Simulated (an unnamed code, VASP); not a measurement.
**One calculation of GaSb, two programs**

The input INCAR:

```
SYSTEM = GaSb
PREC     = Accurate       ! precision mode
ENCUT    = 500            ! plane-wave cutoff, eV
EDIFF    = 1E-7           ! SCF threshold, eV
ISMEAR   = 0              ! smearing method
SIGMA    = 0.2            ! smearing width, eV
LREAL    = .False.        ! projectors in reciprocal space
LASPH    = .True.         ! aspherical terms in the spheres
NELM     = 120            ! most SCF steps
ALGO     = Normal         ! electronic algorithm
ISIF     = 3              ! what is computed and relaxed
LWAVE    = .False.        ! write WAVECAR
LCHARG   = .False.        ! write CHGCAR
GGA      = PE             ! functional
IBRION   = 2              ! ionic algorithm
NSW      = 36             ! ionic steps
EDIFFG   = -0.08          ! ionic threshold
GGA_COMPAT= .False.      
NELMIN   = 4
```

File KPOINTS:

```
Automatic mesh
0
Gamma
  4 5 4
  0 0 0
```

File POSCAR:

```
GaSb
1.0
    5.7299225300      0.0000000000      0.0000000000
    0.0000000000      3.9359730700      0.0000000000
    0.0000000000      0.0000000000      5.7518047500
Ga Sb
2 2
Direct
    0.7500000000      0.0000000000      0.7422884700
    0.2500000000      0.0000000000      0.2577115300
    0.7500000000      0.5000000000      0.2454303100
    0.2500000000      0.5000000000      0.7545696900
```

Input for the unnamed code:

```yaml
crystal:
  lattice:
    - [5.72992253, 0.0, 0.0]
    - [0.0, 3.93597307, 0.0]
    - [0.0, 0.0, 5.75180475]
  atoms:
    - { symbol: Ga, position: [0.75, 0.0, 0.74228847] }
    - { symbol: Ga, position: [0.25, 0.0, 0.25771153] }
    - { symbol: Sb, position: [0.75, 0.5, 0.24543031] }
    - { symbol: Sb, position: [0.25, 0.5, 0.75456969] }
basis:
  ecutwfc: 420
kpoints:
  mp_grid: { grid: [4, 5, 4] }
hamiltonian:
  xc: pbe
scf:
  occupations: { method: gaussian, width: 0.2 }
  lower_state_search: "off"
output:
  forces: true
  stress: true
  eigenvalues: true
relax:
  adjacent_minimum: "off"
  f_tol: 0.08
  max_steps: 16
  cell: { stress_tol: 0.8 }
```

Change from the starting cell: species swapped into the CaMg type (Pmma, No. 51).

Alike in both runs: task relaxation of cell and atoms; functional PBE; k mesh 4 × 5 × 4; occupations gaussian, width 0.2 eV; no spin polarisation.

|  | VASP | unnamed code |
| --- | --- | --- |
| version | VASP 6.6.1 | unnamed code |
| potentials or method | VASP PAW PBE potentials, release 64 (Ga_d, Sb) | scalar-relativistic, plane waves, PAW |
| plane-wave cutoff (eV) | 500 | 420 |
| valence electrons in the cell | 36 | 56 |

```tsv
	VASP	unnamed code	unnamed code less VASP
gap on the k mesh at the Fermi level, each at its own relaxed structure (eV)	none	none	-
relaxed volume (Å³/atom)	23.40	23.29	-0.111
relaxed length of the cell vector where the two differ most in proportion (Å)	3.412	3.395	-0.0162
```

A gap of «none» marks a metal or a gap that the smearing closes. VASP's potentials hold 36 valence electrons a cell and the unnamed code's 56, so a difference there can come from the potentials and not from the codes.

Spin-orbit coupling is off throughout. Noted on VASP's run: the volume moved by over 15 %.

How long it took:

|  | unnamed code | VASP |
| --- | --- | --- |
| wall time | 21 s | not given |
| run on | 1 thread | 1 core |
| processor | Intel Xeon 6975P-C (Granite Rapids) | virtual AMD Turin |
| launch command | `dft run input.yaml --threads 1 --pin off --max-ram 2560MiB --backend cpu --events-out ev --progress --plain --runs-dir out` | `mpirun -np 1 vasp_std > vasp.out` |

Each run was timed once on a shared host, so it is rough. The unnamed code's time covers its whole relaxation, of 6 steps. The unnamed code was a development build.
